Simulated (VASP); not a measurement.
# LiH (Fm-3m) in VASP: notebook

Runs on LiH. Level: PBE. Tasks: single point, relaxation of cell and atoms.

Everything below comes from runs of VASP 6.6.1. Logs are shortened: lines on timing, memory, paths and dates and some standing lists are left out, and cuts for length are marked.

## 1. The cell of the first run

Symmetry: Fm-3m, No. 225, cubic system. Conventional cell: a = 4.007 Å, b = 4.007 Å, c = 4.007 Å, α = 90.00°, β = 90.00°, γ = 90.00°. Li (site symmetry m-3m) has 6 H at 2.00 Å within 2.7 Å. Within 2.7 Å of H (site symmetry m-3m) lie 6 Li at 2.00 Å.

## 2. Single point, PBE

Contents of INCAR:

```
ALGO = Normal
EDIFF = 1E-6
ENCUT = 750
GGA = PE
GGA_COMPAT = F
ISIF = 2
ISMEAR = 0
LASPH = T
LCHARG = F
LREAL = F
LWAVE = F
NBANDS = 9
NELM = 120
PREC = Accurate
SIGMA = 0.01
```

Contents of KPOINTS:

```
k-points
0
Gamma
  10 10 10
```

Contents of POSCAR:

```
LiH
1.0
    0.0000000000      2.0033987317      2.0033987317
    2.0033987317      0.0000000000      2.0033987317
    2.0033987317      2.0033987317      0.0000000000
Li H
1 1
Direct
    0.0000000000      0.0000000000      0.0000000000
    0.5000000000      0.5000000000      0.5000000000
```

Potentials or basis: VASP PAW PBE potentials, release 64 (Li_sv, H).

Command:

```console
$ cat potpaw_PBE.64/Li_sv/POTCAR potpaw_PBE.64/H/POTCAR > POTCAR
$ mpirun -np 1 vasp_std > vasp.out
```

OUTCAR:

```text
EDIFF = 1E-6
   ENCUT = 750
   GGA = PE
   ISIF = 2
   ISMEAR = 0
   LASPH = T
   LREAL = F
   NELM = 120
   PREC = Accurate

 ion  position               nearest neighbor table
   1  0.000  0.000  0.000-
   2  0.500  0.500  0.500-

  LATTYP: Found a face centered cubic cell.
 ALAT       =     4.0067974634

  Lattice vectors:

 A1 = (   0.0000000000,   2.0033987317,   2.0033987317)
 A2 = (   2.0033987317,   0.0000000000,   2.0033987317)
 A3 = (   2.0033987317,   2.0033987317,   0.0000000000)

Analysis of symmetry for initial positions (statically):
=====================================================================
 Subroutine PRICEL returns:
 Original cell was already a primitive cell.

 Routine SETGRP: Setting up the symmetry group for a
 face centered cubic supercell.

 Subroutine GETGRP returns: Found 48 space group operations
 (whereof 48 operations were pure point group operations)
 out of a pool of 48 trial point group operations.

The static configuration has the point symmetry O_h .

Analysis of symmetry for dynamics (positions and initial velocities):
=====================================================================
 Subroutine PRICEL returns:
 Original cell was already a primitive cell.

 Routine SETGRP: Setting up the symmetry group for a
 face centered cubic supercell.

 Subroutine GETGRP returns: Found 48 space group operations
 (whereof 48 operations were pure point group operations)
 out of a pool of 48 trial point group operations.

The dynamic configuration has the point symmetry O_h .

 Subroutine INISYM returns: Found 48 space group operations
 (whereof 48 operations are pure point group operations),
 and found     1 'primitive' translations

----------------------------------------------------------------------------------------

                                     Primitive cell

  volume of cell :      16.0817

  direct lattice vectors                    reciprocal lattice vectors
     0.000000000  2.003398732  2.003398732    -0.249575879  0.249575879  0.249575879
     2.003398732  0.000000000  2.003398732     0.249575879 -0.249575879  0.249575879
     2.003398732  2.003398732  0.000000000     0.249575879  0.249575879 -0.249575879

  length of vectors
     2.833233657  2.833233657  2.833233657     0.432278103  0.432278103  0.432278103

  position of ions in fractional coordinates (direct lattice)
     0.000000000  0.000000000  0.000000000
     0.500000000  0.500000000  0.500000000

  ion indices of the primitive-cell ions
   primitive index   ion index
                 1           1
                 2           2

----------------------------------------------------------------------------------------

 KPOINTS: k-points

Automatic generation of k-mesh.
 Grid dimensions read from file:
 generate k-points for:   10   10   10

 Generating k-lattice:

  Cartesian coordinates                     Fractional coordinates (reciprocal lattice)
    -0.024957588  0.024957588  0.024957588     0.100000000  0.000000000  0.000000000
     0.024957588 -0.024957588  0.024957588     0.000000000  0.100000000  0.000000000
     0.024957588  0.024957588 -0.024957588     0.000000000  0.000000000  0.100000000

  Length of vectors
     0.043227810  0.043227810  0.043227810

  Shift w.r.t. Gamma in fractional coordinates (k-lattice)
     0.000000000  0.000000000  0.000000000

 Subroutine IBZKPT returns following result:
 ===========================================

 Found     47 irreducible k-points:

 Following reciprocal coordinates:
            Coordinates               Weight
  0.000000  0.000000  0.000000      1.000000
  0.100000  0.000000  0.000000      8.000000
  0.200000  0.000000  0.000000      8.000000
  0.300000  0.000000  0.000000      8.000000
  0.400000  0.000000  0.000000      8.000000
  0.500000  0.000000  0.000000      4.000000
[... 16 lines left out ...]
  0.300000  0.300000  0.000000      6.000000
  0.400000  0.300000  0.000000     24.000000
 [... further k-points ...]
   k-points           NKPTS =     47   k-points in BZ     NKDIM =     47   number of bands    NBANDS=      9
   number of dos      NEDOS =    301   number of ions     NIONS =      2
   total plane-waves  NPLWV =  21952
   dimension x,y,z NGX =    28 NGY =   28 NGZ =   28
   dimension x,y,z NGXF=    56 NGYF=   56 NGZF=   56
   ions per type =               1   1
   NGX,Y,Z   is equivalent  to a cutoff of  16.43, 16.43, 16.43 a.u.
   NGXF,Y,Z  is equivalent  to a cutoff of  32.86, 32.86, 32.86 a.u.
 SYSTEM =  unknown system
   PREC   = accura    normal or accurate (medium, high low for compatibility)
   ISTART =      0    job   : 0-new  1-cont  2-samecut
   ICHARG =      2    charge: 1-file 2-atom 10-const
   ISPIN  =      1    spin polarized calculation?
   LNONCOLLINEAR =      F non collinear calculations
   LSORBIT =      F    spin-orbit coupling
   LASPH  =      T    aspherical Exc in radial PAW
   ENCUT  =  750.0 eV  55.12 Ry    7.42 a.u.   6.33  6.33  6.33*2*pi/ulx,y,z
   NELM   =    120;   NELMIN=  2; NELMDL= -5     # of ELM steps
   EDIFF  = 0.1E-05   stopping-criterion for ELM
   LREAL  =      F    real-space projection
[... 7 lines left out ...]
   TEBEG  =    0.0;   TEEND  =   0.0 temperature during run
   PSTRESS=    0.0 pullay stress
   NELECT =       4.0000    total number of electrons
   NUPDOWN=      -1.0000    fix difference up-down
   EMIN   =  10.00;   EMAX   =-10.00  energy-range for DOS
   EFERMI =   0.00;   METHOD = LEGACY
   ISMEAR =     0;   SIGMA  =   0.01  broadening in eV -4-tet -1-fermi 0-gaus
   EFERMI_NEDOS =   21; number of points for ismear=-14 and -15
   IALGO  =     38    algorithm
   IMIX   =      4    mixing-type and parameters
     AMIX     =   0.40;   BMIX     =  1.00
     AMIX_MAG =   1.60;   BMIX_MAG =  1.00
  volume/ion in A,a.u.               =       8.04        54.26
  Fermi-wavevector in a.u.,A,eV,Ry     =   1.029558  1.945582 14.422032  1.059989
  Thomas-Fermi vector in A             =   2.163611
   LORBIT       =      0    0 simple, 1 ext, 2 COOP (PROOUT), +10 PAW based schemes
   GGA     = PE    functional components
   LHFCALC =     F    Hartree Fock is set to
   AEXX    =    0.0000 exact exchange contribution
   IVDW    =     0    specifies the selected vdW correction
   LEPSILON=     F    determine dielectric tensor
   LRPA    =     F    only Hartree local field effects (RPA)
 non-spin polarized calculation
 Gauss-broadening in eV      SIGMA  =   0.01
  energy-cutoff  :      750.00
  volume of cell :       16.08
 maximum number of plane-waves:       763
 NGX is ok and might be reduce to    28

 number of electron       4.0000001 magnetization

 Free energy of the ion-electron system (eV)
  ---------------------------------------------------
  ext. energy  EPLUGINS =         0.00000000
  ---------------------------------------------------
  free energy    TOTEN  =        -6.12689245 eV

  energy without entropy =       -6.12689245  energy(sigma->0) =       -6.12689245

 E-fermi :   0.1435     XC(G=0):  -8.5171

 val. band max:        0.0935447213   @ k =   0.5000   0.5000   0.0000
 cond. band min:       3.0739867442   @ k =   0.5000   0.5000   0.0000
 fundamental gap:      2.9804420229
 Fermi energy:         0.1434592107

 k-point     1 :       0.0000    0.0000    0.0000
  band No.  band energies     occupation
      1     -44.1855      2.00000
      2      -5.3515      2.00000
      3      16.1902      0.00000
      4      17.9996      0.00000
      5      17.9996      0.00000
      6      17.9996      0.00000
      7      22.7174      0.00000
      8      22.7174      0.00000
      9      22.7174      0.00000

 k-point     2 :       0.1000    0.0000    0.0000
  band No.  band energies     occupation
      1     -44.1810      2.00000
      2      -5.1742      2.00000
      3      14.7194      0.00000
      4      17.0017      0.00000
      5      17.6105      0.00000
      6      17.6105      0.00000
      7      22.1490      0.00000
      8      23.5585      0.00000
      9      23.5585      0.00000

 k-point     3 :       0.2000    0.0000    0.0000
  band No.  band energies     occupation
      1     -44.1694      2.00000
      2      -4.6562      2.00000
      3      11.4628      0.00000
      4      15.7306      0.00000
      5      16.9829      0.00000
      6      16.9829      0.00000
      7      22.9921      0.00000
      8      23.3496      0.00000
      9      23.3497      0.00000

 k-point     4 :       0.3000    0.0000    0.0000
  band No.  band energies     occupation
      1     -44.1550      2.00000
      2      -3.8574      2.00000
      3       8.3123      0.00000
      4      14.6860      0.00000
      5      16.6030      0.00000
      6      16.6030      0.00000
      7      21.2785      0.00000
      8      21.2785      0.00000
      9      24.5418      0.00000

 k-point     5 :       0.4000    0.0000    0.0000
  band No.  band energies     occupation
      1     -44.1434      2.00000
      2      -2.9782      2.00000
      3       5.9505      0.00000
      4      14.0035      0.00000
      5      16.5465      0.00000
      6      16.5466      0.00000
      7      19.7743      0.00000
      8      19.7743      0.00000
      9      26.3594      0.00000

 k-point     6 :       0.5000    0.0000    0.0000
  band No.  band energies     occupation
      1     -44.1390      2.00000
      2      -2.5367      2.00000
      3       5.0069      0.00000
      4      13.7677      0.00000
      5      16.6091      0.00000
      6      16.6091      0.00000
      7      19.1847      0.00000
      8      19.1847      0.00000
      9      27.4082      0.00000
[... 169 lines left out ...]
 k-point    21 :      -0.3000    0.2000    0.0000
  band No.  band energies     occupation
      1     -44.1393      2.00000
      2      -2.5790      2.00000
      3       6.9072      0.00000
      4       9.3391      0.00000
      5      15.4466      0.00000
      6      15.8869      0.00000
      7      22.6948      0.00000
      8      25.6906      0.00000
      9      26.5744      0.00000

 k-point    22 :      -0.2000    0.2000    0.0000
  band No.  band energies     occupation
      1     -44.1502      2.00000
      2      -3.5198      2.00000
      3       9.6291      0.00000
      4       9.7629      0.00000
      5      16.1321      0.00000
      6      17.1349      0.00000
      7      21.9155      0.00000
      8      24.0346      0.00000
      9      25.7108      0.00000

 k-point    23 :       0.3000    0.3000    0.0000
  band No.  band energies     occupation
      1     -44.1455      2.00000
      2      -3.1204      2.00000
      3       8.6759      0.00000
      4      12.3446      0.00000
      5      12.3446      0.00000
      6      15.5749      0.00000
      7      17.5447      0.00000
      8      28.6497      0.00000
      9      31.1382      0.00000

 k-point    24 :       0.4000    0.3000    0.0000
  band No.  band energies     occupation
      1     -44.1365      2.00000
      2      -2.2271      2.00000
      3       6.7871      0.00000
      4      10.5755      0.00000
      5      11.9034      0.00000
      6      16.3340      0.00000
      7      17.6580      0.00000
      8      29.6891      0.00000
      9      30.1561      0.00000

 [... further k-points ...]
[... 5 lines left out ...]
  --------------------------------------------------------------------------------------
  -------------------------------------------------------------------------------------
  Total       -0.0191136     -0.0191136     -0.0191136     -0.0000000     -0.0000000      0.0000000
  in kB       -1.9042322     -1.9042322     -1.9042322     -0.0000000     -0.0000000      0.0000000
  external PRESSURE =      -1.9042322 kB  Pullay stress =       0.0000000 kB

 VOLUME and BASIS-vectors are now :
 -----------------------------------------------------------------------------
  energy-cutoff  :      750.00
  volume of cell :       16.08
      direct lattice vectors                 reciprocal lattice vectors
     0.000000000  2.003398732  2.003398732    -0.249575879  0.249575879  0.249575879
     2.003398732  0.000000000  2.003398732     0.249575879 -0.249575879  0.249575879
     2.003398732  2.003398732  0.000000000     0.249575879  0.249575879 -0.249575879

 POSITION                                       TOTAL-FORCE (eV/Angst)
 -----------------------------------------------------------------------------------
      0.00000      0.00000      0.00000        -0.000000     -0.000000      0.000000
      2.00340      2.00340      2.00340         0.000000      0.000000     -0.000000
 -----------------------------------------------------------------------------------
    total drift:                                0.000000      0.000000      0.000000

  FREE ENERGIE OF THE ION-ELECTRON SYSTEM (eV)
  ---------------------------------------------------
  free  energy   TOTEN  =        -6.1268924472 eV

  energy  without entropy=       -6.1268924472  energy(sigma->0) =       -6.12689245
```

Wall time 10 s (1 thread of Intel Xeon Platinum 8259CL at 2.50GHz (Skylake/Cascade Lake), shared host); peak memory 0.15 GiB.

What came out:

```
Free energy            : -6.1269 eV
Pressure               : -0.2 GPa
Band gap on the k mesh : 2.98 eV
```

Levels at points of the mesh, in eV from the valence-band top:
```
           k point  band 1  band 2  band 3  band 4  band 5
(0.00, 0.00, 0.00)  -44.28   -5.44   16.10   17.91   17.91
(0.50, 0.00, 0.00)  -44.23   -2.63    4.91   13.67   16.52
(0.50, 0.50, 0.00)  -44.22    0.00    2.98   10.82   10.82
```

A k mesh can miss the band edges.

## 3. Relaxation of cell and atoms, PBE

Contents of INCAR:

```
ALGO = Normal
EDIFF = 1E-7
EDIFFG = -0.001
ENCUT = 750
GGA = PE
GGA_COMPAT = False
IBRION = 2
ISIF = 3
ISMEAR = 0
LASPH = True
LCHARG = False
LREAL = False
LWAVE = False
NELM = 120
NELMIN = 4
NSW = 80
PREC = Accurate
SIGMA = 0.01
```

KPOINTS is that of step 2.

POSCAR is that of step 2.

Potentials or basis: VASP PAW PBE potentials, release 64 (Li_sv, H).

Command:

```console
$ cat potpaw_PBE.64/Li_sv/POTCAR potpaw_PBE.64/H/POTCAR > POTCAR
$ mpirun -np 1 vasp_std > vasp.out
```

It took 18 s on 1 thread of Intel Xeon Platinum 8259CL at 2.50GHz (Skylake/Cascade Lake), shared host; peak memory 0.15 GiB.

The run converged. Its results:

```yaml
Free_energy: -6.1269 eV
Relaxed_volume: 8.00 Å³/atom
Relaxed_cell: a = 2.828 Å, b = 2.828 Å, c = 2.828 Å, α = 60.00°, β = 60.00°, γ = 60.00°
Space_group_after_relaxing_to_0.1_Å: Fm-3m (No. 225)
Energy_gained_by_relaxing: 0.0 meV/atom
Ionic_steps: 3
Pressure_after_relaxing: 0.0 GPa
Band_gap_on_the_k_mesh: 2.98 eV
```

Final structure:
```xyz
2
Lattice="0.0000 1.9999 1.9999 1.9999 0.0000 1.9999 1.9999 1.9999 0.0000" Properties=species:S:1:pos:R:3 pbc="T T T"
Li    0.0000    0.0000    0.0000
H     1.9999    1.9999    1.9999
```

Levels at points of the mesh, in eV from the valence-band top:
```csv
k point,band 1,band 2,band 3,band 4,band 5
"(0.00, 0.00, 0.00)",-44.27,-5.46,16.16,17.96,17.96
"(0.50, 0.00, 0.00)",-44.23,-2.65,4.93,13.72,16.56
"(0.50, 0.50, 0.00)",-44.21,0.00,2.98,10.85,10.85
```

A k mesh can miss the band edges.
